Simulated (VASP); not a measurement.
# TlIO3 (Pm-3m) in VASP: a series of runs

TlIO3 is run at these levels: LDA; tasks: single point.

All numbers are computed with VASP 6.6.1; they aren't measurements. Logs are shortened: lines on timing, memory, paths and dates and some standing lists are left out, and cuts for length are marked.

## Step 1: The cell of the first run

The structure is cubic, space group Pm-3m (No. 221). Conventional cell: a = 4.250 Å, b = 4.250 Å, c = 4.250 Å, α = 90.00°, β = 90.00°, γ = 90.00°. Tl (site symmetry m-3m) has 12 O at 3.00 Å and 8 I at 3.68 Å within 4.0 Å. I (site symmetry m-3m) has 6 O at 2.12 Å within 2.8 Å. O (site symmetry 4/mmm) has 2 I at 2.12 Å within 2.8 Å.

## Step 2: Single point, LDA

INCAR

```
  ALGO = Normal
  EDIFF = 1E-6
  ENCUT = 600
  GGA_COMPAT = F
  ISIF = 2
  ISMEAR = -1
  LASPH = T
  LCHARG = F
  LREAL = F
  LWAVE = F
  NBANDS = 27
  NELM = 120
  PREC = Accurate
  SIGMA = 0.1
```

KPOINTS

```
k-points
0
Gamma
  3 3 3
```

POSCAR

```
TlIO3
1.0
    4.2496670000      0.0000000000      0.0000000000
    0.0000000000      4.2496670000      0.0000000000
    0.0000000000      0.0000000000      4.2496670000
Tl I O
1 1 3
Direct
    0.0000000000      0.0000000000      0.0000000000
    0.5000000000      0.5000000000      0.5000000000
    0.5000000000      0.0000000000      0.5000000000
    0.5000000000      0.5000000000      0.0000000000
    0.0000000000      0.5000000000      0.5000000000
```

Potentials or basis: VASP PAW LDA potentials, release 64 (Tl_d, I, O).

Command:

```sh
cat potpaw_LDA.64/Tl_d/POTCAR potpaw_LDA.64/I/POTCAR potpaw_LDA.64/O/POTCAR > POTCAR
mpirun -np 1 vasp_std > vasp.out
```

OUTCAR:

```text
EDIFF = 1E-6
   ENCUT = 600
   ISIF = 2
   ISMEAR = -1
   LASPH = T
   LREAL = F
   NELM = 120
   PREC = Accurate

 ion  position               nearest neighbor table
   1  0.000  0.000  0.000-   3 3.00   4 3.00   5 3.00   3 3.00   5 3.00   4 3.00   5 3.00   5 3.00
                             3 3.00   4 3.00   3 3.00   4 3.00   2 3.68   2 3.68   2 3.68   2 3.68
   2  0.500  0.500  0.500-   3 2.12   4 2.12   5 2.12   4 2.12   3 2.12   5 2.12   1 3.68   1 3.68
                             1 3.68   1 3.68   1 3.68   1 3.68   1 3.68   1 3.68
   3  0.500  0.000  0.500-   2 2.12   2 2.12   1 3.00   1 3.00   1 3.00   1 3.00
   4  0.500  0.500  0.000-   2 2.12   2 2.12   1 3.00   1 3.00   1 3.00   1 3.00
   5  0.000  0.500  0.500-   2 2.12   2 2.12   1 3.00   1 3.00   1 3.00   1 3.00

  LATTYP: Found a simple cubic cell.
 ALAT       =     4.2496670000

  Lattice vectors:

 A1 = (   4.2496670000,   0.0000000000,   0.0000000000)
 A2 = (   0.0000000000,   4.2496670000,   0.0000000000)
 A3 = (   0.0000000000,   0.0000000000,   4.2496670000)

Analysis of symmetry for initial positions (statically):
=====================================================================
 Subroutine PRICEL returns:
 Original cell was already a primitive cell.

 Routine SETGRP: Setting up the symmetry group for a
 simple cubic supercell.

 Subroutine GETGRP returns: Found 48 space group operations
 (whereof 48 operations were pure point group operations)
 out of a pool of 48 trial point group operations.

The static configuration has the point symmetry O_h .

Analysis of symmetry for dynamics (positions and initial velocities):
=====================================================================
 Subroutine PRICEL returns:
 Original cell was already a primitive cell.

 Routine SETGRP: Setting up the symmetry group for a
 simple cubic supercell.

 Subroutine GETGRP returns: Found 48 space group operations
 (whereof 48 operations were pure point group operations)
 out of a pool of 48 trial point group operations.

The dynamic configuration has the point symmetry O_h .

 Subroutine INISYM returns: Found 48 space group operations
 (whereof 48 operations are pure point group operations),
 and found     1 'primitive' translations

----------------------------------------------------------------------------------------

                                     Primitive cell

  volume of cell :      76.7476

[... 72 lines left out ...]
   NELM   =    120;   NELMIN=  2; NELMDL= -5     # of ELM steps
   EDIFF  = 0.1E-05   stopping-criterion for ELM
   LREAL  =      F    real-space projection
   EDIFFG = 0.1E-04   stopping-criterion for IOM
   NSW    =      0    number of steps for IOM
   IBRION =     -1    ionic relax: 0-MD 1-quasi-New 2-CG
   NFREE  =      0    steps in history (QN), initial steepest desc. (CG)
   ISIF   =      2    stress and relaxation
   ISYM   =      2    0-nonsym 1-usesym 2-fastsym
   POTIM  = 0.5000    time-step for ionic-motion
   TEBEG  =    0.0;   TEEND  =   0.0 temperature during run
   PSTRESS=    0.0 pullay stress
   NELECT =      38.0000    total number of electrons
   NUPDOWN=      -1.0000    fix difference up-down
   EMIN   =  10.00;   EMAX   =-10.00  energy-range for DOS
   EFERMI =   0.00;   METHOD = LEGACY
   ISMEAR =    -1;   SIGMA  =   0.10  broadening in eV -4-tet -1-fermi 0-gaus
   EFERMI_NEDOS =   21; number of points for ismear=-14 and -15
   IALGO  =     38    algorithm
   IMIX   =      4    mixing-type and parameters
     AMIX     =   0.40;   BMIX     =  1.00
     AMIX_MAG =   1.60;   BMIX_MAG =  1.00
  volume/ion in A,a.u.               =      15.35       103.58
  Fermi-wavevector in a.u.,A,eV,Ry     =   1.295133  2.447447 22.822007  1.677370
  Thomas-Fermi vector in A             =   2.426672
   LORBIT       =      0    0 simple, 1 ext, 2 COOP (PROOUT), +10 PAW based schemes
   GGA     = CA    functional components
   LHFCALC =     F    Hartree Fock is set to
   AEXX    =    0.0000 exact exchange contribution
   IVDW    =     0    specifies the selected vdW correction
   LEPSILON=     F    determine dielectric tensor
   LRPA    =     F    only Hartree local field effects (RPA)
 non-spin polarized calculation
  energy-cutoff  :      600.00
  volume of cell :       76.75
 maximum number of plane-waves:      2562
 NGX is ok and might be reduce to    36

 number of electron      38.0000023 magnetization

 Free energy of the ion-electron system (eV)
  ---------------------------------------------------
  ext. energy  EPLUGINS =         0.00000000
  ---------------------------------------------------
  free energy    TOTEN  =       -24.35627808 eV

  energy without entropy =      -24.35623642  energy(sigma->0) =      -24.35625725

 E-fermi :   6.0458     XC(G=0): -11.0506

 val. band max:        4.9604168882   @ k =   0.3333   0.3333   0.0000
 cond. band min:       7.1593030060   @ k =   0.3333   0.3333   0.3333
 fundamental gap:      2.1988861178
 Fermi energy:         6.0458154510

 k-point     1 :       0.0000    0.0000    0.0000
  band No.  band energies     occupation
      1     -14.7561      2.00000
      2     -11.4820      2.00000
      3     -11.4820      2.00000
      4      -4.5803      2.00000
      5      -3.8813      2.00000
      6      -3.8813      2.00000
[... 109 lines left out ...]
     26      16.9814      0.00000
     27      17.1185      0.00000

------------------------ aborting loop because EDIFF is reached ----------------------------------------

  FORCE on cell =-STRESS in cart. coord.  units (eV):
  Direction    XX          YY          ZZ          XY          YZ          ZX
  --------------------------------------------------------------------------------------
  -------------------------------------------------------------------------------------
  Total       -4.5366588     -4.5366588     -4.5366588      0.0000000     -0.0000000     -0.0000000
  in kB      -94.7069827    -94.7069827    -94.7069827      0.0000000     -0.0000000     -0.0000000
  external PRESSURE =     -94.7069827 kB  Pullay stress =       0.0000000 kB

 VOLUME and BASIS-vectors are now :
 -----------------------------------------------------------------------------
  energy-cutoff  :      600.00
  volume of cell :       76.75
      direct lattice vectors                 reciprocal lattice vectors
     4.249667000  0.000000000  0.000000000     0.235312555  0.000000000  0.000000000
     0.000000000  4.249667000  0.000000000     0.000000000  0.235312555  0.000000000
     0.000000000  0.000000000  4.249667000     0.000000000  0.000000000  0.235312555

 POSITION                                       TOTAL-FORCE (eV/Angst)
 -----------------------------------------------------------------------------------
      0.00000      0.00000      0.00000         0.000000      0.000000      0.000000
      2.12483      2.12483      2.12483         0.000000      0.000000      0.000000
      2.12483      0.00000      2.12483         0.000000      0.000000      0.000000
      2.12483      2.12483      0.00000         0.000000      0.000000      0.000000
      0.00000      2.12483      2.12483         0.000000      0.000000      0.000000
 -----------------------------------------------------------------------------------
    total drift:                                0.000000      0.000000      0.000000

  FREE ENERGIE OF THE ION-ELECTRON SYSTEM (eV)
  ---------------------------------------------------
  free  energy   TOTEN  =       -24.3562780790 eV

  energy  without entropy=      -24.3562364248  energy(sigma->0) =      -24.35625725
```

Wall time 12 s (1 thread of Intel Xeon 8481C, shared host); peak memory 0.18 GiB.

Results:

| Property | Result |
| --- | --- |
| Free energy | -24.3563 eV |
| Pressure | -9.5 GPa |
| Band gap on the k mesh | 2.20 eV (least direct gap 2.80 eV) |

Levels at points of the mesh, in eV from the valence-band top:
| k point | band 15 | band 16 | band 17 | band 18 | band 19 | band 20 | band 21 | band 22 | band 23 | band 24 |
| --- | --- | --- | --- | --- | --- | --- | --- | --- | --- | --- |
| (0.00, 0.00, 0.00) | -1.95 | -1.95 | -1.58 | -1.58 | -1.58 | 6.42 | 6.42 | 6.42 | 8.17 | 8.17 |

Caveat: the k points lie up to 0.49 Å⁻¹ apart; spin-orbit coupling is left out, which moves the levels of the heavy elements; an odd mesh through Γ misses points on the zone boundary, where band edges can lie.

## Step 3: Single point, LDA

INCAR

```
ALGO = Normal
EDIFF = 1E-6
ENCUT = 600
GGA = CA
GGA_COMPAT = F
ISIF = 2
ISMEAR = -1
LASPH = T
LCHARG = F
LREAL = F
LWAVE = F
NBANDS = 27
NELM = 120
PREC = Accurate
SIGMA = 0.1
```

KPOINTS

```
k-points
0
Gamma
  4 4 4
```

POSCAR is that of step 2.

Potentials or basis: VASP PAW LDA potentials, release 64 (Tl_d, I, O).

Command:

```sh
cat potpaw_LDA.64/Tl_d/POTCAR potpaw_LDA.64/I/POTCAR potpaw_LDA.64/O/POTCAR > POTCAR
mpirun -np 1 vasp_std > vasp.out
```

It took 28 s on 1 thread of Intel Xeon 8481C, shared host; peak memory 0.19 GiB.

It converged, with:

```yaml
Free_energy: -23.8438 eV
Pressure: -7.6 GPa
Band_gap_on_the_k_mesh: zero (bands 19 and 20 overlap by 0.47 eV)
```

Levels at points of the mesh, in eV from the Fermi level:
| k point | band 15 | band 16 | band 17 | band 18 | band 19 | band 20 | band 21 | band 22 | band 23 | band 24 |
| --- | --- | --- | --- | --- | --- | --- | --- | --- | --- | --- |
| (0.00, 0.00, 0.00) | -2.44 | -2.44 | -2.09 | -2.09 | -2.09 | 6.00 | 6.00 | 6.00 | 7.63 | 7.63 |
| (0.50, 0.00, 0.00) | -2.16 | -2.04 | -2.04 | -1.73 | -1.12 | 1.87 | 3.33 | 5.40 | 5.40 | 6.30 |
| (0.50, 0.50, 0.00) | -2.40 | -2.40 | -1.18 | -0.64 | -0.05 | 0.80 | 0.80 | 4.75 | 5.06 | 5.06 |
| (0.50, 0.50, 0.50) | -3.14 | -1.21 | -1.21 | -1.21 | -0.52 | -0.52 | -0.52 | 1.52 | 6.22 | 6.22 |

Caveat: the k points lie up to 0.37 Å⁻¹ apart; spin-orbit coupling is left out, which moves the levels of the heavy elements.

The gap in the log of VASP goes by the Fermi energy; the results here count the filled bands.